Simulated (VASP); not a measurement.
# Ga16N16O (a cell with a defect) in VASP: notebook

Runs on Ga16N16O (a cell with a defect). Level: PBE. Tasks: single point.

Program: VASP 6.6.1. These are calculated values, not measurements. Logs are shortened: lines on timing, memory, paths and dates and some standing lists are left out, and cuts for length are marked.

## 1. The cell of the first run

The cell holds a defect, 33 atoms: a = 6.437 Å, b = 6.437 Å, c = 10.487 Å, α = 90.00°, β = 90.00°, γ = 120.00°.

## 2. Single point, PBE

Contents of INCAR:

```
PREC     = Accurate       # precision mode
ENCUT    = 520            # plane-wave cutoff, eV
EDIFF    = 1E-6           # SCF threshold, eV
ISMEAR   = -1             # smearing method
SIGMA    = 0.01           # smearing width, eV
LREAL    = Auto         
LASPH    = T              # aspherical terms in the spheres
NELM     = 120            # most SCF steps
ALGO     = Normal         # electronic algorithm
ISIF     = 2              # what is computed and relaxed
LWAVE    = F              # write WAVECAR
LCHARG   = T              # write CHGCAR
GGA      = PE             # functional
LELF     = T              # ELF
LVHAR    = T            
NBANDS   = 169            # bands
GGA_COMPAT= F            
ISYM     = -1
```

Contents of KPOINTS:

```
explicit points
1
Reciprocal
  0.25000000   0.25000000   0.25000000 1
```

Contents of POSCAR:

```
Ga16N16O
1.0
    6.4372426900      0.0000000000      0.0000000000
   -3.2186213500      5.5748157000      0.0000000000
    0.0000000000      0.0000000000     10.4870679900
Ga N O
16 16 1
Direct
    0.3391254061      0.1565815008      0.2501879633
    0.1754717632      0.3340040251      0.4886640431
    0.3315900080      0.1654452551      0.7492196798
    0.1824968245      0.3358169547      1.0084189729
    0.3346342288      0.6620427660      0.2509228876
    0.1667937875      0.8305457068      0.5017443763
    0.3325276352      0.6587203924      0.7465211808
    0.1682337686      0.8315051272      0.9974264679
    0.8392674086      0.1591766718      0.2477675010
    0.6648305864      0.3324567007      0.4947366465
    0.8351249738      0.1635100372      0.7039113850
    0.6655323506      0.3359913891      1.0044362891
    0.8400545927      0.6587953487      0.2507698119
    0.6624927334      0.8229554788      0.4912043094
    0.8327380056      0.6670985340      0.7487240305
    0.6568969920      0.8131275897      1.0099554652
    0.3345201607      0.1583217480      0.4361026661
    0.1783769678      0.3297061627      0.1964609588
    0.3416576138      0.1660053516      0.9393900209
    0.1820875848      0.3374058203      0.6723284591
    0.3310011886      0.6667939539      0.4356011319
    0.1697544104      0.8267239658      0.1858667869
    0.3329388419      0.6604594867      0.9380488597
    0.1672870174      0.8306326676      0.6900061738
    0.8342019978      0.1629191164      0.4378477152
    0.6704593726      0.3271644263      0.1920152742
    0.8269343731      0.1556920855      0.9880927612
    0.6646486741      0.3342926252      0.6841704077
    0.8379470939      0.6638645510      0.4370675468
    0.6669174512      0.8195802174      0.1964575522
    0.8329649449      0.6630142052      0.9385473243
    0.6591464686      0.8191319754      0.6770154543
   -0.0663837931      0.1532187601     -0.1354731812
```

Potentials or basis: VASP PAW PBE potentials, release 64 (Ga_d, N, O).

Run with:

```bash
$ cat potpaw_PBE.64/Ga_d/POTCAR potpaw_PBE.64/N/POTCAR potpaw_PBE.64/O/POTCAR > POTCAR
$ mpirun -np 1 vasp_std > vasp.out
```

OUTCAR:

```text
PREC = Accurate
   ENCUT = 520
   EDIFF = 1E-6
   ISMEAR = -1
   LREAL = Auto
   LASPH = T
   NELM = 120
   ISIF = 2
   GGA = PE
   ISYM = -1

 ion  position               nearest neighbor table
   1  0.339  0.157  0.250-  18 1.95  26 1.95  17 1.95  22 1.96
   2  0.175  0.334  0.489-  20 1.93  21 1.94  17 1.95  25 1.98
   3  0.332  0.165  0.749-  20 1.97  24 1.97  28 1.98  19 2.00
   4  0.182  0.336  0.008-  23 1.96  19 1.97  18 1.97  27 1.99  33 2.08
   5  0.335  0.662  0.251-  21 1.94  30 1.94  18 1.94  22 1.96
   6  0.167  0.831  0.502-  17 1.95  29 1.95  21 1.96  24 1.97
   7  0.333  0.659  0.747-  20 1.95  32 1.96  24 1.97  23 2.01
   8  0.168  0.832  0.997-  19 1.96  31 1.97  23 1.97  22 1.98
   9  0.839  0.159  0.248-  18 1.97  26 1.97  30 1.97  25 1.99
  10  0.665  0.332  0.495-  17 1.94  29 1.94  25 1.98  28 1.99  11 2.90
  11  0.835  0.164  0.704-  33 1.81  28 1.91  32 1.94  20 1.96  10 2.90
  12  0.666  0.336  0.004-  27 1.91  19 1.93  31 1.95  26 1.97
  13  0.840  0.659  0.251-  30 1.95  26 1.95  29 1.95  22 1.96
  14  0.662  0.823  0.491-  21 1.94  32 1.95  29 1.95  25 1.98
  15  0.833  0.667  0.749-  24 1.96  32 1.97  28 1.98  31 1.99
  16  0.657  0.813  0.010-  27 1.92  30 1.96  23 1.96  31 1.97
  17  0.335  0.158  0.436-  10 1.94   2 1.95   1 1.95   6 1.95
[... 13 lines left out ...]
  31  0.833  0.663  0.939-  12 1.95  16 1.97   8 1.97  15 1.99
  32  0.659  0.819  0.677-  11 1.94  14 1.95   7 1.96  15 1.97
  33  0.934  0.153  0.865-  27 1.47  11 1.81   4 2.08

IMPORTANT INFORMATION: All symmetrisations will be switched off!
NOSYMM: (Re-)initialisation of all symmetry stuff for point group C_1.

----------------------------------------------------------------------------------------

                                     Primitive cell

  volume of cell :     376.3436

  direct lattice vectors                    reciprocal lattice vectors
     6.437242690  0.000000000  0.000000000     0.155346015  0.089689064  0.000000000
    -3.218621350  5.574815700  0.000000000     0.000000000  0.179378127  0.000000000
     0.000000000  0.000000000 10.487067990     0.000000000  0.000000000  0.095355537

  length of vectors
     6.437242690  6.437242693 10.487067990     0.179378127  0.179378127  0.095355537

  position of ions in fractional coordinates (direct lattice)
     0.339125406  0.156581501  0.250187963
     0.175471763  0.334004025  0.488664043
     0.331590008  0.165445255  0.749219680
     0.182496824  0.335816955  0.008418973
     0.334634229  0.662042766  0.250922888
     0.166793787  0.830545707  0.501744376
[... 25 lines left out ...]
     0.659146469  0.819131975  0.677015454
     0.933616207  0.153218760  0.864526819

  ion indices of the primitive-cell ions
   primitive index   ion index
                 1           1
                 2           2
                 3           3
                 4           4
                 5           5
                 6           6
[... 25 lines left out ...]
                32          32
                33          33

----------------------------------------------------------------------------------------

 KPOINTS: explicit points

Read explicit list of k-points.

 Found      1 k-points:

 Following reciprocal coordinates:
            Coordinates               Weight
  0.250000  0.250000  0.250000      1.000000
   k-points           NKPTS =      1   k-points in BZ     NKDIM =      1   number of bands    NBANDS=    169
   number of dos      NEDOS =    301   number of ions     NIONS =     33
   total plane-waves  NPLWV = 184320
   dimension x,y,z NGX =    48 NGY =   48 NGZ =   80
   dimension x,y,z NGXF=    96 NGYF=   96 NGZF=  160
   ions per type =              16  16   1
   NGX,Y,Z   is equivalent  to a cutoff of  12.40, 12.40, 12.68 a.u.
   NGXF,Y,Z  is equivalent  to a cutoff of  24.79, 24.79, 25.36 a.u.
 SYSTEM =  unknown system
   PREC   = accura    normal or accurate (medium, high low for compatibility)
   ISTART =      0    job   : 0-new  1-cont  2-samecut
   ICHARG =      2    charge: 1-file 2-atom 10-const
[... 15 lines left out ...]
   TEBEG  =    0.0;   TEEND  =   0.0 temperature during run
   PSTRESS=    0.0 pullay stress
   NELECT =     294.0000    total number of electrons
   NUPDOWN=      -1.0000    fix difference up-down
   EMIN   =  10.00;   EMAX   =-10.00  energy-range for DOS
   EFERMI =   0.00;   METHOD = LEGACY
   ISMEAR =    -1;   SIGMA  =   0.01  broadening in eV -4-tet -1-fermi 0-gaus
   EFERMI_NEDOS =   21; number of points for ismear=-14 and -15
   IALGO  =     38    algorithm
   IMIX   =      4    mixing-type and parameters
     AMIX     =   0.40;   BMIX     =  1.00
     AMIX_MAG =   1.60;   BMIX_MAG =  1.00
  volume/ion in A,a.u.               =      11.40        76.96
  Fermi-wavevector in a.u.,A,eV,Ry     =   1.507749  2.849233 30.930229  2.273308
  Thomas-Fermi vector in A             =   2.618294
   LORBIT       =      0    0 simple, 1 ext, 2 COOP (PROOUT), +10 PAW based schemes
   GGA     = PE    functional components
   LHFCALC =     F    Hartree Fock is set to
   AEXX    =    0.0000 exact exchange contribution
   IVDW    =     0    specifies the selected vdW correction
   LEPSILON=     F    determine dielectric tensor
   LRPA    =     F    only Hartree local field effects (RPA)
 non-spin polarized calculation
  energy-cutoff  :      520.00
  volume of cell :      376.34
 maximum number of plane-waves:     10144
 NGX is ok and might be reduce to    48
   NGX = 23   NGY = 23   NGZ = 39

 number of electron     293.9999992 magnetization

 Free energy of the ion-electron system (eV)
  ---------------------------------------------------
  ext. energy  EPLUGINS =         0.00000000
  ---------------------------------------------------
  free energy    TOTEN  =      -201.25190189 eV

  energy without entropy =     -201.25190189  energy(sigma->0) =     -201.25190189

 E-fermi :   5.6546     XC(G=0): -11.6255

 val. band max:        5.3257481254   @ k =   0.2500   0.2500   0.2500
 cond. band min:       9.0603021006   @ k =   0.2500   0.2500   0.2500
 fundamental gap:      3.7345539752
 Fermi energy:         5.6546469569

 k-point     1 :       0.2500    0.2500    0.2500
  band No.  band energies     occupation
      1     -15.1732      2.00000
      2     -10.3289      2.00000
      3     -10.1037      2.00000
      4     -10.0583      2.00000
      5     -10.0128      2.00000
      6      -9.9142      2.00000
[... 151 lines left out ...]
    158      11.1299      0.00000
    159      11.2688      0.00000
 [bands above 159 left out]

------------------------ aborting loop because EDIFF is reached ----------------------------------------

  FORCE on cell =-STRESS in cart. coord.  units (eV):
  Direction    XX          YY          ZZ          XY          YZ          ZX
  --------------------------------------------------------------------------------------
  -------------------------------------------------------------------------------------
  Total        7.5659921      0.2085842     23.0268389     -3.5060622     -0.9857717      1.3495289
  in kB       32.2100935      0.8879886     98.0303207    -14.9260782     -4.1966470      5.7452416
  external PRESSURE =      43.7094676 kB  Pullay stress =       0.0000000 kB

 VOLUME and BASIS-vectors are now :
 -----------------------------------------------------------------------------
  energy-cutoff  :      520.00
  volume of cell :      376.34
      direct lattice vectors                 reciprocal lattice vectors
     6.437242690  0.000000000  0.000000000     0.155346015  0.089689064  0.000000000
    -3.218621350  5.574815700  0.000000000     0.000000000  0.179378127  0.000000000
     0.000000000  0.000000000 10.487067990     0.000000000  0.000000000  0.095355537

 POSITION                                       TOTAL-FORCE (eV/Angst)
 -----------------------------------------------------------------------------------
      1.67906      0.87291      2.62374         0.001139      0.002885      0.005390
      0.05452      1.86201      5.12465         0.003575      0.008417      0.011628
      1.60202      0.92233      7.85712        -0.007729     -0.000076     -0.000780
      0.09391      1.87212      0.08829         0.021847      0.020260      0.019269
      0.02326      3.69077      2.63145         0.004546     -0.003433      0.005117
     -1.59952      4.63014      5.26183         0.001099     -0.001796      0.001927
[... 25 lines left out ...]
      1.60661      4.56651      7.09991        -0.000591     -0.001730     -0.005854
      5.51676      0.85417      9.06635         0.056444     -0.010550     -0.139329
 -----------------------------------------------------------------------------------
    total drift:                               -0.000921      0.010028      0.005470

  FREE ENERGIE OF THE ION-ELECTRON SYSTEM (eV)
  ---------------------------------------------------
  free  energy   TOTEN  =      -201.2519018858 eV

  energy  without entropy=     -201.2519018858  energy(sigma->0) =     -201.25190189
```

Wall time 3.5 min (1 thread of Intel Xeon Platinum 8488C (Sapphire Rapids), shared host); peak memory 0.44 GiB.

Results:

- Free energy: -201.2519 eV
- Pressure: 4.4 GPa
- Largest force: 0.162 eV/Å
- Band gap on the k mesh: 3.73 eV

Forces in eV/Å, atoms in the order of the input:
```
Ga   0.001  0.003  0.005
Ga   0.004  0.008  0.012
Ga  -0.008  0.000 -0.001
Ga   0.022  0.020  0.019
Ga   0.005 -0.003  0.005
Ga   0.001 -0.002  0.002
Ga   0.003 -0.003 -0.008
Ga  -0.005  0.005  0.002
Ga   0.001 -0.002 -0.005
Ga  -0.006  0.007 -0.005
Ga  -0.001 -0.003 -0.017
Ga   0.009 -0.011  0.005
Ga  -0.001 -0.003  0.005
Ga  -0.001 -0.007  0.004
Ga  -0.001  0.004 -0.005
Ga  -0.006  0.014  0.003
N   -0.002 -0.001 -0.002
N    0.004  0.004  0.002
N    0.009  0.002  0.001
N    0.002  0.001 -0.010
N    0.000  0.000 -0.004
N    0.003 -0.002 -0.001
N    0.002  0.001  0.004
N    0.000 -0.001  0.000
N    0.001  0.000  0.000
N   -0.003  0.002 -0.002
N   -0.093 -0.006  0.133
N    0.005 -0.003  0.003
N   -0.001  0.002  0.000
N    0.000 -0.008 -0.002
N   -0.001 -0.005  0.003
N   -0.001 -0.002 -0.006
O    0.056 -0.011 -0.139
```

## 3. Single point, PBE

Contents of INCAR:

```
  ALGO = Normal
  EDIFF = 1E-6
  ENCUT = 520
  GGA = PE
  GGA_COMPAT = False
  ISIF = 2
  ISMEAR = -1
  ISYM = -1
  LASPH = True
  LCHARG = False
  LREAL = Auto
  LWAVE = False
  NBANDS = 169
  NELM = 120
  PREC = Accurate
  SIGMA = 0.01
```

KPOINTS is that of step 2.

Contents of POSCAR:

```
Ga16N16O
1.0
    6.4372426900      0.0000000000      0.0000000000
   -3.2186213500      5.5748157000      0.0000000000
    0.0000000000      0.0000000000     10.4870679900
Ga N O
16 16 1
Direct
    0.3355286232      0.1828112452      0.2581661531
    0.1562661871      0.3393211725      0.4999754941
    0.3334211308      0.1757789051      0.7384369976
    0.1650813052      0.3321090956      0.9989740707
    0.3355609263      0.6658490970      0.2542501872
    0.1586637896      0.8393355497      0.4975333434
    0.3319762629      0.6652024389      0.7445182970
    0.1631182585      0.8357329194      0.9536964011
    0.8311921787      0.1684148949      0.2472002663
    0.6615853323      0.3347073877      0.5007044872
    0.8300231432      0.1672440938      0.7515513399
    0.6583868788      0.3331125368      0.9962627314
    0.8127833988      0.6570909600      0.2597683168
    0.6583967165      0.8402785405      0.5005480087
    0.8223894531      0.6629221841      0.7409598190
    0.6666747136      0.8331787542      0.9985296186
    0.3292954578      0.1784934343      0.4462118492
    0.1656568082      0.3420082569      0.1891482922
    0.3370231325      0.1825933008      0.9220772679
    0.1578085697      0.3348632673      0.6858931407
    0.3267748193      0.6706476413      0.4417790563
    0.1554187683      0.8273403549      0.2378646732
    0.3338930302      0.6651715859      0.9339585678
    0.1623621185      0.8345074080      0.6876095403
    0.8263851868      0.1699796103      0.4356352991
    0.6601367249      0.3332219575      0.1878131239
    0.8302173498      0.1677291323      0.9398086300
    0.6662265006      0.3313722102      0.6853867074
    0.8190542347      0.6670103910      0.4462692532
    0.6625995563      0.8331595608      0.1883717167
    0.8186968399      0.6596691618      0.9267229896
    0.6633761312      0.8384087029      0.6868335370
    0.1521756350     -0.0661203921      0.1143300493
```

Potentials or basis: VASP PAW PBE potentials, release 64 (Ga_d, N, O).

Run with:

```bash
$ cat potpaw_PBE.64/Ga_d/POTCAR potpaw_PBE.64/N/POTCAR potpaw_PBE.64/O/POTCAR > POTCAR
$ mpirun -np 1 vasp_std > vasp.out
```

Run time: 3.3 min. Hardware: 1 thread of Intel Xeon Platinum 8488C (Sapphire Rapids), shared host; peak memory 0.44 GiB.

It converged, with:

* Free energy: -201.2519 eV
* Pressure: 4.4 GPa
* Largest force: 0.155 eV/Å
* Band gap on the k mesh: 3.74 eV

Forces in eV/Å, atoms in the order of the input:
```
Ga   0.001  0.031  0.020
Ga  -0.001  0.001  0.003
Ga   0.012  0.007  0.007
Ga   0.001 -0.008  0.002
Ga  -0.005 -0.001 -0.007
Ga  -0.004  0.005 -0.004
Ga   0.007  0.000 -0.004
Ga   0.003 -0.010 -0.016
Ga   0.004  0.002  0.000
Ga  -0.005  0.006  0.007
Ga   0.000 -0.003  0.001
Ga  -0.002 -0.004 -0.006
Ga   0.010  0.008  0.001
Ga  -0.004  0.000  0.002
Ga   0.000 -0.010  0.001
Ga   0.003  0.003 -0.002
N   -0.002  0.006  0.005
N    0.000  0.011  0.004
N    0.001  0.004 -0.002
N    0.000  0.000 -0.003
N   -0.001  0.000  0.001
N    0.030 -0.083  0.127
N   -0.011  0.004  0.005
N    0.001  0.001  0.001
N   -0.003  0.001  0.001
N    0.001  0.001  0.001
N   -0.002  0.002 -0.002
N    0.003 -0.001 -0.004
N   -0.004 -0.001 -0.004
N   -0.004 -0.003  0.000
N    0.003 -0.002  0.000
N    0.001 -0.001  0.000
O   -0.030  0.034 -0.136
```

Stress tensor (GPa, compression positive):
```
 2.17 -2.10 -0.66
-2.10  1.15  0.29
-0.66  0.29  9.80
```

Levels at points of the mesh, in eV from the valence-band top:
| k point | band 145 | band 146 | band 147 | band 148 | band 149 | band 150 |
| --- | --- | --- | --- | --- | --- | --- |
| (0.25, 0.25, 0.25) | -0.88 | -0.20 | 0.00 | 3.74 | 4.35 | 4.53 |

## 4. Single point, PBE

Contents of INCAR:

```
  PREC = Accurate
  ENCUT = 520
  EDIFF = 1E-6
  ISMEAR = -1
  SIGMA = 0.01
  LREAL = Auto
  LASPH = True
  NELM = 120
  ALGO = Normal
  ISIF = 2
  LWAVE = False
  LCHARG = True
  GGA = PE
  LELF = True
  LVHAR = True
  NBANDS = 169
  GGA_COMPAT = False
  ISYM = -1
```

KPOINTS is that of step 3.

Contents of POSCAR:

```
Ga16N16O
1.0
    6.4372426900      0.0000000000      0.0000000000
   -3.2186213500      5.5748157000      0.0000000000
    0.0000000000      0.0000000000     10.4870679900
Ga N O
16 16 1
Direct
    0.3166575259      0.1602230545      0.2461647052
    0.1507712560      0.3296259641      0.4986839034
    0.3209904730      0.1568157670      0.7353386101
    0.1435335421      0.3513647994      1.0129465176
    0.3263180185      0.6649148958      0.2591485058
    0.1511452433      0.8285086447      0.4984163357
    0.3206870575      0.6576403952      0.7504054525
    0.1393400325      0.7969488570      1.0152856842
    0.8165144703      0.1608688158      0.2542054655
    0.6515630879      0.3294568106      0.4992429729
    0.8231954158      0.1626866337      0.7494479875
    0.6812276180      0.3450460255      0.9989936186
    0.8148453848      0.6572057620      0.2551820969
    0.6531783498      0.8305365144      0.5048499738
    0.8231690391      0.6600474703      0.7496217253
    0.6638948216      0.8347804215      1.0015615432
    0.3183040149      0.1625336242      0.4377532409
    0.1499354435      0.3375307994      0.1997548792
    0.3995094672      0.2293026476      0.9063698270
    0.1524921653      0.3275374646      0.6857704181
    0.3230813222      0.6649893377      0.4441010590
    0.1478551113      0.8161728109      0.2005714087
    0.3288547465      0.6723741558      0.9416607206
    0.1527530201      0.8215785501      0.6855006573
    0.8163770825      0.1608307876      0.4408248334
    0.6531558553      0.3281292330      0.1877473286
    0.8317062783      0.1666220105      0.9386817182
    0.6601101711      0.3301169221      0.6851656733
    0.8162097499      0.6624299706      0.4412448746
    0.6554585266      0.8295730745      0.1905784345
    0.8349598456      0.6747171929      0.9368902738
    0.6551814630      0.8277050307      0.6926895112
    0.2362549872      0.1197508646      0.0164630381
```

Run with:

```bash
$ cat potpaw_PBE.64/Ga_d/POTCAR potpaw_PBE.64/N/POTCAR potpaw_PBE.64/O/POTCAR > POTCAR
$ mpirun -np 1 vasp_std > vasp.out
```

It took 3.2 min on 1 thread of Intel Xeon Platinum 8488C (Sapphire Rapids), shared host; peak memory 0.44 GiB.

It converged, with:

```yaml
Free_energy: -200.4727 eV
Pressure: 4.9 GPa
Largest_force: 0.226 eV/Å
Band_gap_on_the_k_mesh: 3.04 eV
```

Forces on the atoms (eV/Å):
```
Ga  -0.005  0.002 -0.012
Ga  -0.001  0.005 -0.005
Ga   0.004  0.010  0.032
Ga  -0.020  0.007 -0.003
Ga  -0.006 -0.001  0.004
Ga   0.002 -0.002 -0.006
Ga   0.000  0.000 -0.006
Ga   0.004 -0.033 -0.012
Ga   0.001  0.003  0.002
Ga   0.001  0.002 -0.001
Ga   0.000  0.004 -0.002
Ga  -0.024  0.000 -0.033
Ga   0.006  0.006  0.006
Ga  -0.002  0.001 -0.006
Ga  -0.001  0.000  0.002
Ga   0.007  0.002 -0.001
N    0.000  0.004  0.000
N   -0.002  0.012 -0.001
N    0.059  0.079 -0.121
N    0.001  0.000  0.004
N    0.004  0.003 -0.006
N    0.006 -0.010  0.021
N    0.005  0.000 -0.004
N    0.002  0.004  0.001
N    0.000  0.001 -0.008
N    0.001  0.002 -0.006
N   -0.001  0.010 -0.003
N    0.002  0.003 -0.002
N   -0.002  0.001 -0.007
N   -0.001  0.002 -0.001
N    0.004  0.003 -0.008
N    0.003  0.003  0.001
O   -0.045 -0.125  0.183
```

Stress tensor (GPa, compression positive):
```
 5.56 -1.21 -0.47
-1.21  2.75  0.00
-0.47  0.00  6.44
```

Levels at points of the mesh, in eV from the valence-band top:
| k point | band 145 | band 146 | band 147 | band 148 | band 149 | band 150 |
| --- | --- | --- | --- | --- | --- | --- |
| (0.25, 0.25, 0.25) | -1.43 | -0.72 | 0.00 | 3.04 | 3.71 | 3.80 |

## 5. Summary

| cell | gap on the mesh (eV) | pressure (GPa) | largest force (eV/Å) |
| --- | --- | --- | --- |
| as given, atomic positions A | 3.73 | 4.4 | 0.16 |
| as given, atomic positions B | 3.74 | 4.4 | 0.15 |
| as given, atomic positions C | 3.04 | 4.9 | 0.23 |

Alike in all rows: task single point; level PBE; potentials or basis VASP PAW PBE potentials, release 64 (Ga_d, N, O); no spin polarisation; k mesh 1 × 1 × 1, shifted; cutoff (eV) 520; smearing fermi-dirac 0.01 eV.

Absolute energies hang on the potentials; compare differences alone.
